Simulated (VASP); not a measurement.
# GeSe (Pnma) in VASP: notebook, part 2 of 2

VASP 6.6.1.

### 3 Single point, LDA

The input, INCAR:

```
PREC = Accurate
ENCUT = 500
EDIFF = 1E-6
ISMEAR = 0
SIGMA = 0.01
LREAL = F
LASPH = T
NELM = 120
ALGO = Normal
ISIF = 2
LWAVE = F
LCHARG = T
GGA = CA
LELF = T
LVHAR = T
NBANDS = 50
GGA_COMPAT = F
```

The input, KPOINTS:

```
regular mesh
0
Gamma
  2 6 6
```

The input, POSCAR:

```
GeSe
1.0
   11.0103042339      0.0000000000      0.0000000000
    0.0000000000      3.8043314356      0.0000000000
    0.0000000000      0.0000000000      4.5363774520
Ge Se
4 4
Direct
    0.1254375735      0.7500000000      0.8860310481
    0.6254375735      0.7500000000      0.6139689519
    0.3745624265      0.2500000000      0.3860310481
    0.8745624265      0.2500000000      0.1139689519
    0.8516134864      0.7500000000      0.4877997614
    0.3516134864      0.7500000000      0.0122002386
    0.6483865136      0.2500000000      0.9877997614
    0.1483865136      0.2500000000      0.5122002386
```

Potentials or basis: VASP PAW LDA potentials, release 64 (Ge_d, Se).

Command:

```bash
cat potpaw_LDA.64/Ge_d/POTCAR potpaw_LDA.64/Se/POTCAR > POTCAR
mpirun -np 1 vasp_std > vasp.out
```

OUTCAR:

```text
PREC = Accurate
   ENCUT = 500
   EDIFF = 1E-6
   ISMEAR = 0
   LREAL = F
   LASPH = T
   NELM = 120
   ISIF = 2
   GGA = CA

 ion  position               nearest neighbor table
   1  0.125  0.750  0.886-   6 2.56   8 2.56   8 2.56
   2  0.625  0.750  0.614-   5 2.56   7 2.56   7 2.56
   3  0.375  0.250  0.386-   8 2.56   6 2.56   6 2.56
   4  0.875  0.250  0.114-   7 2.56   5 2.56   5 2.56
   5  0.852  0.750  0.488-   2 2.56   4 2.56   4 2.56
   6  0.352  0.750  0.012-   1 2.56   3 2.56   3 2.56
   7  0.648  0.250  0.988-   4 2.56   2 2.56   2 2.56
   8  0.148  0.250  0.512-   3 2.56   1 2.56   1 2.56

  LATTYP: Found a simple orthorhombic cell.
 ALAT       =     3.8043314356
 B/A-ratio  =     1.1924243533
 C/A-ratio  =     2.8941495819

  Lattice vectors:

 A1 = (   0.0000000000,   3.8043314356,   0.0000000000)
 A2 = (   0.0000000000,   0.0000000000,   4.5363774520)
 A3 = (  11.0103042339,   0.0000000000,   0.0000000000)

Analysis of symmetry for initial positions (statically):
=====================================================================
 Subroutine PRICEL returns:
 Original cell was already a primitive cell.

 Routine SETGRP: Setting up the symmetry group for a
 simple orthorhombic supercell.

 Subroutine GETGRP returns: Found  8 space group operations
 (whereof  2 operations were pure point group operations)
 out of a pool of  8 trial point group operations.

The static configuration has the point symmetry S_2 .
 The point group associated with its full space group is D_2h.

Analysis of symmetry for dynamics (positions and initial velocities):
=====================================================================
 Subroutine PRICEL returns:
 Original cell was already a primitive cell.

 Routine SETGRP: Setting up the symmetry group for a
 simple orthorhombic supercell.

 Subroutine GETGRP returns: Found  8 space group operations
 (whereof  2 operations were pure point group operations)
 out of a pool of  8 trial point group operations.

The dynamic configuration has the point symmetry S_2 .
 The point group associated with its full space group is D_2h.

 Subroutine INISYM returns: Found  8 space group operations
 (whereof  2 operations are pure point group operations),
 and found     1 'primitive' translations

----------------------------------------------------------------------------------------

                                     Primitive cell

  volume of cell :     190.0145

  direct lattice vectors                    reciprocal lattice vectors
    11.010304234  0.000000000  0.000000000     0.090824012  0.000000000  0.000000000
     0.000000000  3.804331436  0.000000000     0.000000000  0.262858275  0.000000000
     0.000000000  0.000000000  4.536377452     0.000000000  0.000000000  0.220440210

  length of vectors
    11.010304234  3.804331436  4.536377452     0.090824012  0.262858275  0.220440210

  position of ions in fractional coordinates (direct lattice)
     0.125437574  0.750000000  0.886031048
     0.625437574  0.750000000  0.613968952
     0.374562426  0.250000000  0.386031048
     0.874562426  0.250000000  0.113968952
     0.851613486  0.750000000  0.487799761
     0.351613486  0.750000000  0.012200239
     0.648386514  0.250000000  0.987799761
     0.148386514  0.250000000  0.512200239

  ion indices of the primitive-cell ions
   primitive index   ion index
[... 60 lines left out ...]
  0.500000  0.500000  0.333333      2.000000
 [... further k-points ...]
   k-points           NKPTS =     32   k-points in BZ     NKDIM =     32   number of bands    NBANDS=     50
   number of dos      NEDOS =    301   number of ions     NIONS =      8
   total plane-waves  NPLWV =  80640
   dimension x,y,z NGX =    80 NGY =   28 NGZ =   36
   dimension x,y,z NGXF=   160 NGYF=   56 NGZF=   72
   ions per type =               4   4
   NGX,Y,Z   is equivalent  to a cutoff of  12.08, 12.24, 13.19 a.u.
   NGXF,Y,Z  is equivalent  to a cutoff of  24.16, 24.47, 26.39 a.u.
 SYSTEM =  unknown system
   PREC   = accura    normal or accurate (medium, high low for compatibility)
   ISTART =      0    job   : 0-new  1-cont  2-samecut
   ICHARG =      2    charge: 1-file 2-atom 10-const
   ISPIN  =      1    spin polarized calculation?
   LNONCOLLINEAR =      F non collinear calculations
   LSORBIT =      F    spin-orbit coupling
   LASPH  =      T    aspherical Exc in radial PAW
   ENCUT  =  500.0 eV  36.75 Ry    6.06 a.u.  20.07  6.94  8.27*2*pi/ulx,y,z
   NELM   =    120;   NELMIN=  2; NELMDL= -5     # of ELM steps
   EDIFF  = 0.1E-05   stopping-criterion for ELM
   LREAL  =      F    real-space projection
   EDIFFG = 0.1E-04   stopping-criterion for IOM
   NSW    =      0    number of steps for IOM
   IBRION =     -1    ionic relax: 0-MD 1-quasi-New 2-CG
   NFREE  =      0    steps in history (QN), initial steepest desc. (CG)
   ISIF   =      2    stress and relaxation
   ISYM   =      2    0-nonsym 1-usesym 2-fastsym
   POTIM  = 0.5000    time-step for ionic-motion
   TEBEG  =    0.0;   TEEND  =   0.0 temperature during run
   PSTRESS=    0.0 pullay stress
   NELECT =      80.0000    total number of electrons
   NUPDOWN=      -1.0000    fix difference up-down
   EMIN   =  10.00;   EMAX   =-10.00  energy-range for DOS
   EFERMI =   0.00;   METHOD = LEGACY
   ISMEAR =     0;   SIGMA  =   0.01  broadening in eV -4-tet -1-fermi 0-gaus
   EFERMI_NEDOS =   21; number of points for ismear=-14 and -15
   IALGO  =     38    algorithm
   IMIX   =      4    mixing-type and parameters
     AMIX     =   0.40;   BMIX     =  1.00
     AMIX_MAG =   1.60;   BMIX_MAG =  1.00
  volume/ion in A,a.u.               =      23.75       160.29
  Fermi-wavevector in a.u.,A,eV,Ry     =   1.226994  2.318683 20.483775  1.505515
  Thomas-Fermi vector in A             =   2.361974
   LORBIT       =      0    0 simple, 1 ext, 2 COOP (PROOUT), +10 PAW based schemes
   GGA     = CA    functional components
   LHFCALC =     F    Hartree Fock is set to
   AEXX    =    0.0000 exact exchange contribution
   IVDW    =     0    specifies the selected vdW correction
   LEPSILON=     F    determine dielectric tensor
   LRPA    =     F    only Hartree local field effects (RPA)
 non-spin polarized calculation
 Gauss-broadening in eV      SIGMA  =   0.01
  energy-cutoff  :      500.00
  volume of cell :      190.01
 maximum number of plane-waves:      4856
   NGX = 41   NGY = 13   NGZ = 17

 number of electron      79.9999999 magnetization

 Free energy of the ion-electron system (eV)
  ---------------------------------------------------
  ext. energy  EPLUGINS =         0.00000000
  ---------------------------------------------------
  free energy    TOTEN  =       -38.94548927 eV

  energy without entropy =      -38.94548927  energy(sigma->0) =      -38.94548927

 E-fermi :   4.0246     XC(G=0): -10.0486

 val. band max:        3.9161114922   @ k =   0.0000   0.0000   0.0000
 cond. band min:       4.6669176182   @ k =   0.0000   0.0000   0.0000
 fundamental gap:      0.7508061260
 Fermi energy:         4.0245876540

 k-point     1 :       0.0000    0.0000    0.0000
  band No.  band energies     occupation
      1     -20.7104      2.00000
      2     -20.7082      2.00000
      3     -20.7059      2.00000
      4     -20.7051      2.00000
      5     -20.7049      2.00000
      6     -20.7042      2.00000
[... 1261 lines left out ...]
     49       9.3615      0.00000
     50       9.3615      0.00000

 [... further k-points ...]

------------------------ aborting loop because EDIFF is reached ----------------------------------------

  FORCE on cell =-STRESS in cart. coord.  units (eV):
  Direction    XX          YY          ZZ          XY          YZ          ZX
  --------------------------------------------------------------------------------------
  -------------------------------------------------------------------------------------
  Total       -2.5572421     -2.3065895     -2.9593827      0.0000000     -0.0000000      0.0000000
  in kB      -21.5623245    -19.4488550    -24.9531203      0.0000000     -0.0000000      0.0000000
  external PRESSURE =     -21.9880999 kB  Pullay stress =       0.0000000 kB

 VOLUME and BASIS-vectors are now :
 -----------------------------------------------------------------------------
  energy-cutoff  :      500.00
  volume of cell :      190.01
      direct lattice vectors                 reciprocal lattice vectors
    11.010304234  0.000000000  0.000000000     0.090824012  0.000000000  0.000000000
     0.000000000  3.804331436  0.000000000     0.000000000  0.262858275  0.000000000
     0.000000000  0.000000000  4.536377452     0.000000000  0.000000000  0.220440210

 POSITION                                       TOTAL-FORCE (eV/Angst)
 -----------------------------------------------------------------------------------
      1.38111      2.85325      4.01937        -0.050090      0.000000      0.045193
      6.88626      2.85325      2.78519        -0.050090     -0.000000     -0.045193
      4.12405      0.95108      1.75118         0.050090      0.000000      0.045193
      9.62920      0.95108      0.51701         0.050090     -0.000000     -0.045193
      9.37652      2.85325      2.21284         0.031944      0.000000      0.065453
      3.87137      2.85325      0.05534         0.031944     -0.000000     -0.065453
      7.13893      0.95108      4.48103        -0.031944      0.000000      0.065453
      1.63378      0.95108      2.32353        -0.031944     -0.000000     -0.065453
 -----------------------------------------------------------------------------------
    total drift:                                0.000000      0.000000     -0.000000

  FREE ENERGIE OF THE ION-ELECTRON SYSTEM (eV)
  ---------------------------------------------------
  free  energy   TOTEN  =       -38.9454892672 eV

  energy  without entropy=      -38.9454892672  energy(sigma->0) =      -38.94548927
```

It took 4 min on 1 thread of Oxide Virtual Turin-like, shared host; peak memory 0.32 GiB.

What came out:

| Item | Value |
| --- | --- |
| Free energy | -38.9455 eV |
| Pressure | -2.2 GPa |
| Largest force | 0.073 eV/Å |
| Band gap on the k mesh | 0.75 eV |

Forces on the atoms (eV/Å):
```
Ge  -0.050  0.000  0.045
Ge  -0.050  0.000 -0.045
Ge   0.050  0.000  0.045
Ge   0.050  0.000 -0.045
Se   0.032  0.000  0.065
Se   0.032  0.000 -0.065
Se  -0.032  0.000  0.065
Se  -0.032  0.000 -0.065
```

Stress tensor (GPa, compression positive):
```
-2.16  0.00  0.00
 0.00 -1.94  0.00
 0.00  0.00 -2.50
```

Levels at points of the mesh, in eV from the valence-band top:
| k point | band 38 | band 39 | band 40 | band 41 | band 42 | band 43 |
| --- | --- | --- | --- | --- | --- | --- |
| (0.00, 0.00, 0.00) | -0.98 | -0.85 | 0.00 | 0.75 | 2.37 | 2.48 |
| (0.50, 0.00, 0.00) | -1.61 | -0.40 | -0.40 | 2.14 | 2.14 | 2.30 |
| (0.00, 0.50, 0.00) | -1.58 | -1.27 | -1.27 | 1.01 | 1.01 | 1.25 |
| (0.50, 0.50, 0.00) | -1.64 | -1.64 | -1.64 | 1.42 | 1.42 | 1.42 |
| (0.00, 0.00, 0.50) | -1.03 | -0.41 | -0.41 | 1.30 | 1.30 | 2.03 |
| (0.50, 0.00, 0.50) | -0.69 | -0.49 | -0.49 | 1.34 | 1.34 | 1.90 |
| (0.00, 0.50, 0.50) | -1.99 | -1.46 | -1.46 | 2.83 | 2.83 | 3.07 |
| (0.50, 0.50, 0.50) | -1.40 | -1.40 | -1.40 | 2.52 | 2.52 | 2.52 |

A k mesh can miss the band edges.
